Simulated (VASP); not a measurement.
Input of a VASP 6.6.1 run:

File INCAR:

```
ALGO = Normal
EDIFF = 1E-6
ENCUT = 520
GGA = PE
ISIF = 2
ISMEAR = -1
LASPH = T
LCHARG = F
LREAL = Auto
LWAVE = F
NBANDS = 63
NELM = 80
PREC = Accurate
SIGMA = 0.02
```

Contents of KPOINTS:

```
k-points
0
Gamma
  1 1 1
```

File POSCAR:

```
CS2
1.0
    8.4343270000      0.0000000000      0.0000000000
    0.0000000000      8.4343270000      0.0000000000
    0.0000000000      0.0000000000      8.4343270000
S C
12 6
Direct
    0.8066559430      0.3273883026      0.3471527722
    0.7180418781      0.4838916015      0.0202624347
    1.0267090664     -0.1131803403      0.2871361283
    0.9184253824      0.0577520886     -0.0249693900
    0.3464532499      0.9228952114      0.7464733108
    0.0898115522      0.7000914240      0.6091060970
    0.4206026160      1.1634478957      0.3065804776
    0.5272501291      0.8611238336      0.1300637265
    0.1990555974      0.5252108437      1.1574130337
    0.1857528170      0.3576456071      0.8362137252
    0.7273846508      0.8140305682      0.6982774085
    0.5322772048      0.5149195662      0.6027511146
    0.7635463980      0.3992849696      0.1852074267
    0.9745175875     -0.0256807686      0.1344505614
    0.2281272709      0.8002535353      0.6845478009
    0.4712172056      1.0110468802      0.2176107234
    0.1952022965      0.4422166700      0.9924206164
    0.6387705860      0.6623883565      0.6438095179
```

Potentials or basis: VASP PAW PBE potentials, release 64 (S, C).

The run is started by

```sh
$ cat potpaw_PBE.64/S/POTCAR potpaw_PBE.64/C/POTCAR > POTCAR
$ mpirun -np 1 vasp_gam > vasp.out
```

Question: What does it give for the pressure?

Answer: 0.8 GPa.

Question: What does it give for the largest force?

Answer: 3.074 eV/Å.

Forces on the atoms (eV/Å):
```
S    0.271 -0.335  0.468
S    0.511 -1.091  1.854
S    0.066  0.089  0.096
S    0.477 -0.525  1.252
S    0.910  0.618  0.616
S    0.513 -0.146  0.545
S   -0.294  0.287  0.224
S    0.203 -0.722 -0.364
S    0.090  0.089 -0.002
S   -0.073 -1.472 -2.698
S    0.445  0.116 -0.151
S    0.562  0.630  0.056
C   -0.626  1.443 -2.325
C   -0.572  0.592 -1.536
C   -1.531 -0.562 -0.999
C   -0.004  0.344  0.235
C    0.055  1.313  2.748
C   -1.004 -0.667 -0.019
```

Caveat: the k points lie up to 0.74 Å⁻¹ apart; the atoms stand as in a frame of molecular dynamics.

Timing: the PBE single point behind this (18 atoms in its input) took 77 s of wall time on one MPI rank of Intel Xeon Platinum 8488C (Sapphire Rapids). The host was shared with other jobs.
